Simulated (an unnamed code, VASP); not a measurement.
# SrO: VASP beside the unnamed code

INCAR

```
SYSTEM = SrO
PREC = Accurate
ENCUT = 600
EDIFF = 1E-6
ISMEAR = 0
SIGMA = 0.1
LREAL = .FALSE.
LASPH = .TRUE.
NELM = 120
ALGO = Normal
ISIF = 2
LWAVE = .FALSE.
LCHARG = .FALSE.
GGA = PE
NBANDS = 15
GGA_COMPAT = .FALSE.
```

The input KPOINTS:

```
Automatic mesh
0
G
  6 6 6
  0 0 0
```

Contents of POSCAR:

```
SrO
1.0
    0.0000000000      2.5806600000      2.5806600000
    2.5806600000      0.0000000000      2.5806600000
    2.5806600000      2.5806600000      0.0000000000
Sr O
1 1
Direct
    0.0000000000      0.0000000000      0.0000000000
    0.5000000000      0.5000000000      0.5000000000
```

Input for the unnamed code:

```yaml
crystal:
  lattice:
    - [0.0, 2.58066, 2.58066]
    - [2.58066, 0.0, 2.58066]
    - [2.58066, 2.58066, 0.0]
  atoms:
    - { symbol: Sr, position: [0.0, 0.0, 0.0] }
    - { symbol: O, position: [0.5, 0.5, 0.5] }
basis:
  ecutwfc: 420
kpoints:
  mp_grid: { grid: [6, 6, 6] }
hamiltonian:
  xc: pbe
scf:
  occupations: { method: gaussian, width: 0.1 }
output:
  forces: true
  stress: true
  eigenvalues: true
```

Alike in both runs: task single point; functional PBE; k mesh 6 × 6 × 6; occupations gaussian, width 0.1 eV; no spin polarisation.

|  | VASP | unnamed code |
| --- | --- | --- |
| version | VASP 6.6.1 | unnamed code |
| potentials or method | VASP PAW PBE potentials, release 64 (Sr_sv, O) | scalar-relativistic, plane waves, PAW |
| plane-wave cutoff (eV) | 600 | 420 |
| valence electrons in the cell | 16 | 16 |

VASP gave:

| Property | Result |
| --- | --- |
| gap on the k mesh at the Fermi level (eV) | 3.27 |
| least direct gap on the mesh (eV) | 3.37 |
| pressure (GPa) | 2.2 |

**Question.** What did the unnamed code give for the same quantities?

**Answer.** gap on the k mesh at the Fermi level (eV): 3.32; least direct gap on the mesh (eV): 3.40; pressure (GPa): 1.7.

How long it took:

- unnamed code: 0.25 s of wall time on 2 threads of an Intel Xeon 6975P-C (Granite Rapids), started by `dft run input.yaml --threads 2 --pin off --max-ram 6144MiB --backend cpu --events-out ev --progress --plain --runs-dir out`.

Each run was timed once on a host shared with other jobs, which can slow it. A run may also have computed things that aren't shown. The unnamed code was a development build.
